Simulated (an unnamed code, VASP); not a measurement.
Two plane-wave programs on MgSe

```
Mg Se
1.0
     6.89133    0.00000    0.00000
     0.00000    4.40224    0.00000
     0.00000    0.00000    7.42734
Mg Se
4 4
Direct
  0.84488 0.75000 0.39874
  0.65512 0.25000 0.89874
  0.34488 0.75000 0.10126
  0.15512 0.25000 0.60126
  0.77242 0.25000 0.57085
  0.72758 0.75000 0.07085
  0.27242 0.25000 0.92915
  0.22758 0.75000 0.42915
```

Alike in both runs: task single point; functional r2SCAN; k mesh 4 × 6 × 4; occupations gaussian, width 0.02 eV; no spin polarisation.

|  | VASP | unnamed code |
| --- | --- | --- |
| version | VASP 6.6.1 | unnamed code |
| potentials or method | VASP PAW PBE potentials, release 64 (Mg, Se), cutoff 660 eV | scalar-relativistic, plane waves, PAW |
| valence electrons in the cell | 32 | 104 |

VASP gave:

| Quantity | Value |
| --- | --- |
| gap on the k mesh at the Fermi level (eV) | 3.01 |
| least direct gap on the mesh (eV) | 3.01 |
| pressure (GPa) | -1.3 |
| traceless stress, the component that is largest in VASP (GPa) | 0.19 |
| rms of the force components (eV/Å) | 0.031 |

Problem. What did the unnamed code give for the same quantities?

Solution. gap on the k mesh at the Fermi level (eV): 3.03; least direct gap on the mesh (eV): 3.03; pressure (GPa): -1.1; traceless stress, the component that is largest in VASP (GPa): 0.14; rms of the force components (eV/Å): 0.025.

VASP's potentials were made for PBE, not for r2SCAN. Atom by atom the forces differ by 0.006 eV/Å (rms over components). VASP's potentials hold 32 valence electrons a cell and the unnamed code's 104, so a difference there can come from the potentials and not from the codes.

Cost of the runs:

- unnamed code: 87 s of wall time on 4 threads of an Arm Neoverse V2, started by `dft run input.yaml --threads 4 --pin off --max-ram 8192MiB --backend cpu --events-out ev --progress --plain --runs-dir out`.

Each run was timed once on a shared host, so it is rough. A time includes anything else that the run computed. The unnamed code was a development build. These times show the scale of the cost.
